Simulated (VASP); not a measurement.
# Al15RuO24 (a cell with a defect) in VASP: a series of runs, part 2 of 2

VASP 6.6.1. Earlier steps stand in the parts before.

## 3. Single point, PBE, collinear spin, ferromagnetic start

File INCAR:

```
ALGO = Normal
EDIFF = 1E-6
ENCUT = 520
GGA = PE
GGA_COMPAT = F
ISIF = 2
ISMEAR = -1
ISPIN = 2
LASPH = T
LCHARG = T
LELF = T
LMAXMIX = 4
LORBIT = 11
LREAL = Auto
LVHAR = T
LWAVE = F
MAGMOM = 0 0 0 0 0 0 0 0 0 0 0 0 0 0 0 1.18 0 0.01 0.02 0 0.06 0 0 0 0 0.07 0 0.07 0.04 0.12 0.01 0 0 0 0.01 0 0 0 0 0
NBANDS = 132
NELECT = 202.0
NELM = 200
NUPDOWN = 2.0
PREC = Accurate
SIGMA = 0.01
```

File KPOINTS:

```
Automatic mesh
0
Gamma
  1 1 1
  0.25 0.25 0.25
```

File POSCAR:

```
Al15RuO24
1.0
    2.4039417622      1.3879164235      4.3742070937
   -4.8078835245      2.7758328471      8.7484141875
    0.0000000000     -5.5516656942      8.7484141875
Al Ru O
15 1 24
Direct
    0.6521079620      0.3215408016      0.3153224654
    0.1493914285      0.0733819463      0.0743354704
    0.3602025217      0.1722782091      0.1747195304
    0.6495938348      0.3214969684      0.8288413371
    0.8569361464      0.4252072258      0.9259616183
    0.1581876898      0.0669058206      0.5783990556
    0.3479158615      0.1742164773      0.6814705612
    0.6407060094      0.8290098509      0.3272426017
    0.8563379708      0.9256854555      0.4265335526
    0.1564340695      0.5770503078      0.0658545320
    0.3546745855      0.6815174808      0.1712776154
    0.6493856888      0.8243062086      0.8242962468
    0.8510803048      0.9270304936      0.9277630691
    0.1335561029      0.5771099551      0.5789566207
    0.3480278522      0.6778784543      0.6783425741
    0.8446058727      0.4260212000      0.4239115873
    0.4434469221      0.0295828583      0.3758401101
    0.9482779269      0.1234827751      0.2780213884
    0.0595255797      0.3762385740      0.2127487338
    0.7522761251      0.2217409096      0.0285824251
    0.2693477876      0.2720049608      0.4733489264
    0.5509470923      0.4735798136      0.1243875537
    0.4456006094      0.0270505803      0.8764942868
    0.9456034299      0.1252235545      0.7778288543
    0.0583637246      0.3746685162      0.7222535585
    0.7570263004      0.2163295913      0.5292555598
    0.2517445696      0.2762250511      0.9735046160
    0.5423033782      0.4713965542      0.6352427712
    0.4247806414      0.5299052822      0.3774811682
    0.9423247684      0.6314225039      0.2762022535
    0.0564980731      0.8752958109      0.2232780750
    0.7525867052      0.7216827764      0.0293391211
    0.2504322186      0.7765153251      0.4739502097
    0.5580374721      0.9714514567      0.1265140384
    0.4484878692      0.5282967817      0.8735120008
    0.9413383446      0.6254433316      0.7801467222
    0.0561264613      0.8742562558      0.7244670827
    0.7450078136      0.7233735168      0.5291613624
    0.2507411991      0.7786692148      0.9726220589
    0.5595479053      0.9711849239      0.6259671630
```

Potentials or basis: VASP PAW PBE potentials, release 64 (Al, Ru_pv, O).

On the command line:

```sh
$ cat potpaw_PBE.64/Al/POTCAR potpaw_PBE.64/Ru_pv/POTCAR potpaw_PBE.64/O/POTCAR > POTCAR
$ mpirun -np 1 vasp_std > vasp.out
```

It took 11 min on 1 thread of Oxide Virtual Turin-like, shared host; peak memory 0.74 GiB.

It converged, with:

```yaml
Free_energy: -305.8193 eV
Largest_force: 0.064 eV/Å
Net_moment: 2.00 μB per cell
Site_moments: Al +0.00, -0.00 (each value once); Ru +1.47; O +0.00, +0.01, +0.05, +0.06, +0.03, +0.10, -0.00 (each value once) μB
Valence_electrons_inside_the_program's_atomic_spheres: Al 0.70, 0.69 (each value once); Ru 12.46; O 5.17, 5.18, 5.13, 5.12 (each value once)
```

Forces in eV/Å, atoms in the order of the input:
```
Al  -0.004 -0.008 -0.011
Al   0.002 -0.002 -0.008
Al   0.004  0.002  0.000
Al   0.004 -0.004 -0.007
Al  -0.003 -0.003  0.009
Al  -0.009  0.000 -0.009
Al   0.008 -0.003  0.010
Al   0.013  0.009 -0.017
Al  -0.002  0.001  0.010
Al  -0.013 -0.011 -0.003
Al  -0.005 -0.018  0.007
Al  -0.001 -0.004 -0.009
Al   0.008 -0.002  0.010
Al  -0.006  0.002 -0.015
Al  -0.005 -0.002  0.008
Ru   0.041 -0.029  0.040
O   -0.007  0.000  0.002
O   -0.004 -0.002  0.001
O   -0.004  0.005 -0.003
O   -0.002 -0.003  0.005
O    0.009  0.028 -0.012
O    0.005  0.002 -0.004
O   -0.003  0.003  0.003
O   -0.004 -0.004  0.003
O    0.001  0.001  0.003
O    0.009 -0.016 -0.016
O   -0.003 -0.002  0.003
O   -0.010  0.013  0.000
O   -0.017  0.015 -0.020
O   -0.016  0.031  0.027
O   -0.009  0.000  0.004
O    0.004  0.004 -0.002
O    0.005 -0.002  0.000
O    0.003 -0.002  0.001
O    0.003  0.005 -0.004
O   -0.002 -0.002 -0.003
O    0.004  0.001  0.000
O    0.000 -0.009 -0.007
O    0.000 -0.001  0.002
O    0.006  0.004  0.002
```

Caveat: the k points lie up to 1.22 Å⁻¹ apart, too coarse for converged energies, forces and pressures; the cell carries a net charge on a neutralising background, which shifts energy and pressure; the cell is charged against a uniform background, so pressure and absolute levels hang on convention; the total moment is fixed, so each spin has its own Fermi level and the state may be an excited one.

## 4. Single point, r2SCAN, collinear spin, ferromagnetic start

File POSCAR:

```
Al15RuO24
1.0
    2.4039417622      1.3879164235      4.3742070937
   -4.8078835245      2.7758328471      8.7484141875
    0.0000000000     -5.5516656942      8.7484141875
Al Ru O
15 1 24
Direct
    0.6506438365      0.3224102287      0.3185696588
    0.1496626393      0.0745733750      0.0727542015
    0.3580059377      0.1729024225      0.1741253771
    0.6484669492      0.3223216578      0.8266774337
    0.8532443366      0.4266742238      0.9249395927
    0.1562690933      0.0706569342      0.5746686880
    0.3516668683      0.1742757782      0.6781493938
    0.6446647038      0.8265835544      0.3244553415
    0.8561132034      0.9249744848      0.4253637872
    0.1502384817      0.5761717421      0.0714288083
    0.3501888823      0.6811567143      0.1715257038
    0.6511106479      0.8238517571      0.8228052802
    0.8534809960      0.9264028810      0.9255161331
    0.1453103719      0.5744758060      0.5753291151
    0.3523096426      0.6757291092      0.6775106219
    0.8486223435      0.4246657060      0.4239047562
    0.4454537774      0.0279101888      0.3740765425
    0.9479294692      0.1235642170      0.2767683820
    0.0624906985      0.3747052276      0.2108901460
    0.7517887574      0.2216900282      0.0272064362
    0.2782461023      0.2657641035      0.4743745645
    0.5543331518      0.4722307543      0.1237629672
    0.4459046795      0.0275346866      0.8749450507
    0.9457509403      0.1246316998      0.7780360849
    0.0568691651      0.3747313507      0.7215705983
    0.7566905437      0.2110132048      0.5315576647
    0.2502054284      0.2765585707      0.9720082255
    0.5348749291      0.4737168017      0.6389451495
    0.4227895387      0.5306306341      0.3742523995
    0.9454939595      0.6397036083      0.2657773529
    0.0582657234      0.8775789263      0.2206431308
    0.7509788462      0.7225320410      0.0273786529
    0.2514617887      0.7770045829      0.4719433403
    0.5584498556      0.9732281053      0.1236258153
    0.4453289121      0.5290176892      0.8756032064
    0.9394770562      0.6258759618      0.7794448495
    0.0585489266      0.8739746226      0.7223623937
    0.7498400410      0.7221784491      0.5272450726
    0.2534625722      0.7805728762      0.9685008382
    0.5612101671      0.9676782692      0.6257798831
```

File INCAR.step1:

```
PREC     = Accurate       # precision mode
ENCUT    = 580            # plane-wave cutoff, eV
ISMEAR   = -1             # smearing method
SIGMA    = 0.01           # smearing width, eV
LREAL    = Auto         
LASPH    = True           # aspherical terms in the spheres
NELM     = 200            # most SCF steps
ISPIN    = 2              # spin polarisation
MAGMOM   = 0 0 0 0 0 0 0 0 0 0 0 0 0 0 0 0.69 0 0 0.01 0 0.02 0 0 0 0 0.02 0 0.02 0.01 0.03 0 0 0 0 0 0 0 0 0 0 # initial moments
NUPDOWN  = 1.0            # fixed moment
LMAXMIX  = 4              # l up to which the mixer works
NBANDS   = 132            # bands
GGA      = PE             # functional
ALGO     = Normal         # electronic algorithm
EDIFF    = 1E-5           # SCF threshold, eV
LWAVE    = True           # write WAVECAR
LCHARG   = False          # write CHGCAR
GGA_COMPAT= False
```

File INCAR.step2:

```
PREC     = Accurate       # precision mode
ENCUT    = 580            # plane-wave cutoff, eV
EDIFF    = 1E-6           # SCF threshold, eV
ISMEAR   = -1             # smearing method
SIGMA    = 0.01           # smearing width, eV
LREAL    = Auto         
LASPH    = True           # aspherical terms in the spheres
NELM     = 200            # most SCF steps
ALGO     = Normal         # electronic algorithm
ISIF     = 2              # what is computed and relaxed
LWAVE    = False          # write WAVECAR
LCHARG   = False          # write CHGCAR
ISPIN    = 2              # spin polarisation
MAGMOM   = 0 0 0 0 0 0 0 0 0 0 0 0 0 0 0 0.69 0 0 0.01 0 0.02 0 0 0 0 0.02 0 0.02 0.01 0.03 0 0 0 0 0 0 0 0 0 0 # initial moments
LORBIT   = 11             # projections on sites
NUPDOWN  = 1.0            # fixed moment
LMAXMIX  = 4              # l up to which the mixer works
METAGGA  = R2SCAN         # meta-GGA
LMIXTAU  = True         
NBANDS   = 132            # bands
ISTART   = 1            
GGA_COMPAT= False
```

KPOINTS is that of step 3.

On the command line:

```sh
$ cat potpaw_PBE.64/Al/POTCAR potpaw_PBE.64/Ru_pv/POTCAR potpaw_PBE.64/O/POTCAR > POTCAR
$ cp INCAR.step1 INCAR
$ mpirun -np 1 vasp_std > vasp.out
$ cp INCAR.step2 INCAR
$ mpirun -np 1 vasp_std > vasp.out
```

Wall time 31 min (1 thread of Oxide Virtual Turin-like, shared host); peak memory 0.96 GiB.

Results (log left out):

- Free energy: -396.6067 eV
- Pressure: -3.5 GPa
- Largest force: 0.155 eV/Å
- Net moment: 1.00 μB per cell
- Site moments: Al -0.00, +0.00 (each value once); Ru +0.83; O +0.00, +0.01, +0.02, -0.00 (each value once) μB
- Valence electrons inside the program's atomic spheres: Al 0.69, 0.70, 0.68 (each value once); Ru 12.53; O 5.21, 5.18, 5.19, 5.20, 5.17 (each value once)

Forces on the atoms (eV/Å):
```
Al   0.033 -0.004 -0.033
Al   0.000 -0.004  0.045
Al  -0.002  0.014 -0.063
Al  -0.029 -0.018  0.037
Al  -0.013 -0.006 -0.030
Al   0.045 -0.025  0.030
Al   0.029  0.013 -0.063
Al   0.015  0.040  0.032
Al  -0.012  0.015 -0.033
Al  -0.014  0.055  0.038
Al  -0.032 -0.014 -0.068
Al  -0.005 -0.005  0.022
Al   0.012 -0.011 -0.040
Al  -0.043 -0.036  0.046
Al   0.017 -0.031 -0.045
Ru   0.025  0.006  0.122
O    0.034 -0.004 -0.007
O    0.003  0.032  0.006
O    0.018  0.006 -0.038
O   -0.020  0.030 -0.012
O    0.124 -0.036  0.035
O   -0.031 -0.033 -0.004
O    0.026  0.005  0.006
O    0.006  0.049  0.006
O   -0.010 -0.016 -0.008
O   -0.004 -0.044 -0.041
O    0.017 -0.018  0.003
O   -0.118 -0.088  0.048
O   -0.021  0.023 -0.026
O   -0.032  0.139  0.040
O   -0.014 -0.033  0.007
O   -0.011  0.023  0.002
O    0.034 -0.023 -0.004
O   -0.042 -0.008  0.012
O    0.034  0.002  0.003
O    0.015  0.031 -0.008
O   -0.016 -0.018 -0.002
O   -0.011  0.023 -0.008
O    0.020 -0.031  0.004
O   -0.026  0.000 -0.013
```

Stress tensor (GPa, compression positive):
```
-3.43 -0.14 -0.09
-0.14 -3.49 -0.16
-0.09 -0.16 -3.50
```

Caveat: the k points lie up to 1.22 Å⁻¹ apart, too coarse for converged energies, forces and pressures; the PAW data sets were made with another functional, which shifts forces and pressure a little; the total moment is fixed, so each spin has its own Fermi level and the state may be an excited one.
